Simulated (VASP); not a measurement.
# Cs3TlN2 (P6/mmm) in VASP: single point with PBE

Aim: the single point of Cs3TlN2 with PBE.

Everything below comes from runs of VASP 6.6.1. Logs are shortened: lines on timing, memory, paths and dates and some standing lists are left out, and cuts for length are marked.

**1. The cell of the first run**

Symmetry: P6/mmm, No. 191, hexagonal system. The conventional cell has a = 7.547 Å, b = 7.547 Å, c = 4.012 Å, α = 90.00°, β = 90.00°, γ = 120.00°. Cs (site symmetry mmm) has 4 N at 2.96 Å and 6 Cs at 3.77 to 4.01 Å within 4.1 Å. Tl (site symmetry 6/mmm) has 2 Tl at 4.01 Å and 12 Cs at 4.27 Å and 6 N at 4.36 Å within 5.3 Å. Within 4.1 Å of N (site symmetry -6m2) lie 6 Cs at 2.96 Å and 2 N at 4.01 Å.

The cell was generated, and may not be a known phase.

**2. Single point, PBE**

Input file INCAR:

```
PREC = Accurate
ENCUT = 600
EDIFF = 1E-6
ISMEAR = 0
SIGMA = 0.15
LREAL = F
LASPH = T
NELM = 120
ALGO = Normal
ISIF = 2
LWAVE = F
LCHARG = T
GGA = PE
LELF = T
LVHAR = T
NBANDS = 34
GGA_COMPAT = F
```

Input file KPOINTS:

```
Automatic mesh
0
Gamma
  2 2 2
```

Input file POSCAR:

```
Cs3TlN2
1.0
    7.5470286233     -0.0000000032      0.0000000000
   -3.7735143089      6.5359185125      0.0000000000
    0.0000000000      0.0000000000      4.0116502843
Cs Tl N
3 1 2
Direct
    0.5000000000      0.0000000000      0.5000000000
    0.5000000000      0.5000000000      0.5000000000
    0.0000000000      0.5000000000      0.5000000000
    0.0000000000      0.0000000000      0.0000000000
    0.3333333333      0.6666666667      0.0000000000
    0.6666666667      0.3333333333      0.0000000000
```

Potentials or basis: VASP PAW PBE potentials, release 64 (Cs_sv, Tl_d, N).

Started as:

```
$ cat potpaw_PBE.64/Cs_sv/POTCAR potpaw_PBE.64/Tl_d/POTCAR potpaw_PBE.64/N/POTCAR > POTCAR
$ mpirun -np 1 vasp_std > vasp.out
```

OUTCAR:

```text
PREC = Accurate
   ENCUT = 600
   EDIFF = 1E-6
   ISMEAR = 0
   LREAL = F
   LASPH = T
   NELM = 120
   ISIF = 2
   GGA = PE

 ion  position               nearest neighbor table
   1  0.500  0.000  0.500-
   2  0.500  0.500  0.500-
   3  0.000  0.500  0.500-
   4  0.000  0.000  0.000-
   5  0.333  0.667  0.000-
   6  0.667  0.333  0.000-

  LATTYP: Found a hexagonal cell.
 ALAT       =     7.5470286233
 C/A-ratio  =     0.5315536067

  Lattice vectors:

 A1 = (   7.5470286233,  -0.0000000032,   0.0000000000)
 A2 = (  -3.7735143089,   6.5359185125,   0.0000000000)
 A3 = (   0.0000000000,   0.0000000000,   4.0116502843)

Analysis of symmetry for initial positions (statically):
=====================================================================
 Subroutine PRICEL returns:
 Original cell was already a primitive cell.

 Routine SETGRP: Setting up the symmetry group for a
 hexagonal supercell.

 Subroutine GETGRP returns: Found 24 space group operations
 (whereof 24 operations were pure point group operations)
 out of a pool of 24 trial point group operations.

The static configuration has the point symmetry D_6h.

Analysis of symmetry for dynamics (positions and initial velocities):
=====================================================================
 Subroutine PRICEL returns:
 Original cell was already a primitive cell.

 Routine SETGRP: Setting up the symmetry group for a
 hexagonal supercell.

 Subroutine GETGRP returns: Found 24 space group operations
 (whereof 24 operations were pure point group operations)
 out of a pool of 24 trial point group operations.

The dynamic configuration has the point symmetry D_6h.

 Subroutine INISYM returns: Found 24 space group operations
 (whereof 24 operations are pure point group operations),
 and found     1 'primitive' translations

----------------------------------------------------------------------------------------

                                     Primitive cell

  volume of cell :     197.8817

  direct lattice vectors                    reciprocal lattice vectors
     7.547028623 -0.000000003  0.000000000     0.132502479  0.076500342  0.000000000
    -3.773514309  6.535918513  0.000000000     0.000000000  0.153000684  0.000000000
     0.000000000  0.000000000  4.011650284     0.000000000  0.000000000  0.249273972

  length of vectors
     7.547028623  7.547028623  4.011650284     0.153000684  0.153000684  0.249273972

  position of ions in fractional coordinates (direct lattice)
     0.500000000  0.000000000  0.500000000
     0.500000000  0.500000000  0.500000000
     1.000000000  0.500000000  0.500000000
     0.000000000  0.000000000  0.000000000
     0.333333333  0.666666667  0.000000000
     0.666666667  0.333333333  0.000000000

  ion indices of the primitive-cell ions
   primitive index   ion index
                 1           1
                 2           2
                 3           3
                 4           4
                 5           5
                 6           6

----------------------------------------------------------------------------------------

 KPOINTS: Automatic mesh

Automatic generation of k-mesh.
 Grid dimensions read from file:
 generate k-points for:    2    2    2

 Generating k-lattice:

  Cartesian coordinates                     Fractional coordinates (reciprocal lattice)
     0.066251239  0.038250171  0.000000000     0.500000000 -0.000000000  0.000000000
     0.000000000  0.076500342  0.000000000     0.000000000  0.500000000  0.000000000
     0.000000000  0.000000000  0.124636986     0.000000000  0.000000000  0.500000000

  Length of vectors
     0.076500342  0.076500342  0.124636986

  Shift w.r.t. Gamma in fractional coordinates (k-lattice)
     0.000000000  0.000000000  0.000000000

 Subroutine IBZKPT returns following result:
 ===========================================

 Found      4 irreducible k-points:

 Following reciprocal coordinates:
            Coordinates               Weight
  0.000000  0.000000  0.000000      1.000000
  0.500000  0.000000  0.000000      3.000000
  0.000000  0.000000  0.500000      1.000000
  0.500000  0.000000  0.500000      3.000000
   k-points           NKPTS =      4   k-points in BZ     NKDIM =      4   number of bands    NBANDS=     34
   number of dos      NEDOS =    301   number of ions     NIONS =      6
   total plane-waves  NPLWV = 115200
   dimension x,y,z NGX =    60 NGY =   60 NGZ =   32
   dimension x,y,z NGXF=   120 NGYF=  120 NGZF=   64
   ions per type =               3   1   2
   NGX,Y,Z   is equivalent  to a cutoff of  13.22, 13.22, 13.26 a.u.
   NGXF,Y,Z  is equivalent  to a cutoff of  26.43, 26.43, 26.52 a.u.
 SYSTEM =  unknown system
   PREC   = accura    normal or accurate (medium, high low for compatibility)
   ISTART =      0    job   : 0-new  1-cont  2-samecut
   ICHARG =      2    charge: 1-file 2-atom 10-const
   ISPIN  =      1    spin polarized calculation?
   LNONCOLLINEAR =      F non collinear calculations
   LSORBIT =      F    spin-orbit coupling
   LASPH  =      T    aspherical Exc in radial PAW
   ENCUT  =  600.0 eV  44.10 Ry    6.64 a.u.  15.07 15.07  8.01*2*pi/ulx,y,z
   NELM   =    120;   NELMIN=  2; NELMDL= -5     # of ELM steps
   EDIFF  = 0.1E-05   stopping-criterion for ELM
   LREAL  =      F    real-space projection
   EDIFFG = 0.1E-04   stopping-criterion for IOM
   NSW    =      0    number of steps for IOM
   IBRION =     -1    ionic relax: 0-MD 1-quasi-New 2-CG
   NFREE  =      0    steps in history (QN), initial steepest desc. (CG)
   ISIF   =      2    stress and relaxation
   ISYM   =      2    0-nonsym 1-usesym 2-fastsym
   POTIM  = 0.5000    time-step for ionic-motion
   TEBEG  =    0.0;   TEEND  =   0.0 temperature during run
   PSTRESS=    0.0 pullay stress
   NELECT =      50.0000    total number of electrons
   NUPDOWN=      -1.0000    fix difference up-down
   EMIN   =  10.00;   EMAX   =-10.00  energy-range for DOS
   EFERMI =   0.00;   METHOD = LEGACY
   ISMEAR =     0;   SIGMA  =   0.15  broadening in eV -4-tet -1-fermi 0-gaus
   EFERMI_NEDOS =   21; number of points for ismear=-14 and -15
   IALGO  =     38    algorithm
   IMIX   =      4    mixing-type and parameters
     AMIX     =   0.40;   BMIX     =  1.00
     AMIX_MAG =   1.60;   BMIX_MAG =  1.00
  volume/ion in A,a.u.               =      32.98       222.56
  Fermi-wavevector in a.u.,A,eV,Ry     =   1.034974  1.955818 14.574180  1.071172
  Thomas-Fermi vector in A             =   2.169295
   LORBIT       =      0    0 simple, 1 ext, 2 COOP (PROOUT), +10 PAW based schemes
   GGA     = PE    functional components
   LHFCALC =     F    Hartree Fock is set to
   AEXX    =    0.0000 exact exchange contribution
   IVDW    =     0    specifies the selected vdW correction
   LEPSILON=     F    determine dielectric tensor
   LRPA    =     F    only Hartree local field effects (RPA)
 non-spin polarized calculation
 Gauss-broadening in eV      SIGMA  =   0.15
  energy-cutoff  :      600.00
  volume of cell :      197.88
 maximum number of plane-waves:      6600
   NGX = 31   NGY = 31   NGZ = 17

 number of electron      50.0000008 magnetization

 Free energy of the ion-electron system (eV)
  ---------------------------------------------------
  ext. energy  EPLUGINS =         0.00000000
  ---------------------------------------------------
  free energy    TOTEN  =       -15.55006561 eV

  energy without entropy =      -15.44523300  energy(sigma->0) =      -15.49764931

 E-fermi :   1.9873     XC(G=0):  -8.4594

 val. band max:        1.9001974503   @ k =   0.5000   0.0000   0.5000
 cond. band min:       2.0653795592   @ k =   0.0000   0.0000   0.0000
 fundamental gap:      0.1651821089
 Fermi energy:         1.9873122287

 k-point     1 :       0.0000    0.0000    0.0000
  band No.  band energies     occupation
      1     -19.3759      2.00000
      2     -19.0773      2.00000
      3     -19.0773      2.00000
      4     -10.2996      2.00000
      5      -9.7450      2.00000
      6      -9.7450      2.00000
      7      -9.5415      2.00000
      8      -9.5256      2.00000
      9      -9.5256      2.00000
     10      -9.4680      2.00000
     11      -6.8226      2.00000
     12      -6.8226      2.00000
     13      -5.8383      2.00000
     14      -5.7435      2.00000
     15      -5.6913      2.00000
     16      -5.3207      2.00000
     17      -5.3207      2.00000
     18      -5.3056      2.00000
     19      -5.3056      2.00000
     20      -4.3288      2.00000
     21       1.0386      2.00000
     22       1.0386      2.00000
     23       1.0498      2.00000
     24       2.0654      0.46171
     25       2.0654      0.46171
     26       2.2526      0.01236
     27       3.3966      0.00000
     28       3.3966      0.00000
     29       5.3084      0.00000
     30       5.7402      0.00000
     31       5.7402      0.00000
     32       5.8833      0.00000
     33       6.7070      0.00000
     34       7.4671      0.00000

 k-point     2 :       0.5000    0.0000    0.0000
  band No.  band energies     occupation
      1     -19.2802      2.00000
      2     -19.1816      2.00000
      3     -19.0778      2.00000
      4     -10.0245      2.00000
      5      -9.7494      2.00000
      6      -9.7436      2.00000
      7      -9.7419      2.00000
      8      -9.5326      2.00000
      9      -9.5261      2.00000
     10      -9.5257      2.00000
     11      -6.7869      2.00000
     12      -6.3356      2.00000
     13      -6.1948      2.00000
     14      -5.7275      2.00000
     15      -5.7076      2.00000
     16      -5.6053      2.00000
     17      -5.4635      2.00000
     18      -5.3992      2.00000
     19      -5.3057      2.00000
     20      -4.0178      2.00000
     21       1.0932      2.00000
     22       1.4423      2.00000
     23       1.4654      2.00000
     24       1.5094      1.99999
     25       1.8421      1.82890
     26       2.0949      0.31053
     27       2.3337      0.00109
     28       3.0697      0.00000
     29       5.8605      0.00000
     30       6.2826      0.00000
     31       6.3433      0.00000
     32       7.3397      0.00000
     33       7.5346      0.00000
     34       7.6348      0.00000

 k-point     3 :       0.0000    0.0000    0.5000
  band No.  band energies     occupation
      1     -19.2481      2.00000
      2     -18.9829      2.00000
      3     -18.9829      2.00000
      4     -10.1397      2.00000
      5      -9.7420      2.00000
      6      -9.7420      2.00000
      7      -9.6257      2.00000
      8      -9.5827      2.00000
      9      -9.5827      2.00000
     10      -9.4032      2.00000
     11      -7.2818      2.00000
     12      -6.5709      2.00000
     13      -6.5709      2.00000
     14      -6.4179      2.00000
     15      -6.4179      2.00000
     16      -5.5856      2.00000
     17      -5.5252      2.00000
     18      -5.1374      2.00000
     19      -5.1374      2.00000
     20      -3.2296      2.00000
     21       0.6742      2.00000
     22       0.8379      2.00000
     23       0.8379      2.00000
     24       1.3757      2.00000
     25       2.2639      0.00911
     26       2.2639      0.00911
     27       2.6184      0.00000
     28       3.5009      0.00000
     29       3.5009      0.00000
     30       6.0433      0.00000
     31       6.0433      0.00000
     32       8.1507      0.00000
     33       8.2672      0.00000
     34       8.3881      0.00000

 k-point     4 :       0.5000    0.0000    0.5000
  band No.  band energies     occupation
      1     -19.1627      2.00000
      2     -19.0748      2.00000
      3     -18.9834      2.00000
      4      -9.9855      2.00000
      5      -9.8398      2.00000
      6      -9.7403      2.00000
      7      -9.7200      2.00000
      8      -9.5798      2.00000
      9      -9.5753      2.00000
     10      -9.4064      2.00000
     11      -6.8697      2.00000
     12      -6.4292      2.00000
     13      -6.2903      2.00000
     14      -6.1484      2.00000
     15      -6.1270      2.00000
     16      -6.1134      2.00000
     17      -6.0191      2.00000
     18      -5.7903      2.00000
     19      -5.2170      2.00000
     20      -3.3366      2.00000
     21       1.1331      2.00000
     22       1.4541      2.00000
     23       1.5384      1.99998
     24       1.7126      1.99040
     25       1.8686      1.73697
     26       1.9002      1.58854
     27       2.1158      0.22560
     28       3.7590      0.00000
     29       3.9663      0.00000
     30       5.3819      0.00000
     31       6.4691      0.00000
     32       6.8400      0.00000
     33       7.0042      0.00000
     34       7.2027      0.00000

------------------------ aborting loop because EDIFF is reached ----------------------------------------

  FORCE on cell =-STRESS in cart. coord.  units (eV):
  Direction    XX          YY          ZZ          XY          YZ          ZX
  --------------------------------------------------------------------------------------
  -------------------------------------------------------------------------------------
  Total        0.7926084      0.7926084      0.2446014     -0.0000000      0.0000000      0.0000000
  in kB        6.4174657      6.4174657      1.9804497     -0.0000000      0.0000000      0.0000000
  external PRESSURE =       4.9384604 kB  Pullay stress =       0.0000000 kB

 VOLUME and BASIS-vectors are now :
 -----------------------------------------------------------------------------
  energy-cutoff  :      600.00
  volume of cell :      197.88
      direct lattice vectors                 reciprocal lattice vectors
     7.547028623 -0.000000003  0.000000000     0.132502479  0.076500342  0.000000000
    -3.773514309  6.535918513  0.000000000     0.000000000  0.153000684  0.000000000
     0.000000000  0.000000000  4.011650284     0.000000000  0.000000000  0.249273972

 POSITION                                       TOTAL-FORCE (eV/Angst)
 -----------------------------------------------------------------------------------
      3.77351     -0.00000      2.00583         0.000000      0.000000      0.000000
      1.88676      3.26796      2.00583         0.000000      0.000000      0.000000
     -1.88676      3.26796      2.00583         0.000000      0.000000      0.000000
      0.00000      0.00000      0.00000         0.000000      0.000000      0.000000
      0.00000      4.35728      0.00000        -0.000000      0.000000      0.000000
      3.77351      2.17864      0.00000         0.000000     -0.000000      0.000000
 -----------------------------------------------------------------------------------
    total drift:                                0.000000      0.000000     -0.000000

  FREE ENERGIE OF THE ION-ELECTRON SYSTEM (eV)
  ---------------------------------------------------
  free  energy   TOTEN  =       -15.5500656086 eV

  energy  without entropy=      -15.4452330046  energy(sigma->0) =      -15.49764931
```

It took 77 s on 1 thread of Intel Xeon (Emerald Rapids), shared host; peak memory 0.34 GiB.

What came out:

* Free energy: -15.5501 eV
* Pressure: 0.5 GPa
* Band gap on the k mesh: zero (bands 25 and 26 overlap by 0.36 eV)

Levels at points of the mesh, in eV from the Fermi level:
```
           k point  band 21  band 22  band 23  band 24  band 25  band 26  band 27  band 28
(0.00, 0.00, 0.00)    -0.95    -0.95    -0.94     0.08     0.08     0.27     1.41     1.41
(0.50, 0.00, 0.00)    -0.89    -0.55    -0.52    -0.48    -0.15     0.11     0.35     1.08
(0.00, 0.00, 0.50)    -1.31    -1.15    -1.15    -0.61     0.28     0.28     0.63     1.51
(0.50, 0.00, 0.50)    -0.85    -0.53    -0.45    -0.27    -0.12    -0.09     0.13     1.77
```

Caveat: the k points lie up to 0.78 Å⁻¹ apart; spin-orbit coupling is left out, which moves the levels of the heavy elements.

The gap in the log of VASP goes by the Fermi energy; the results here count the filled bands.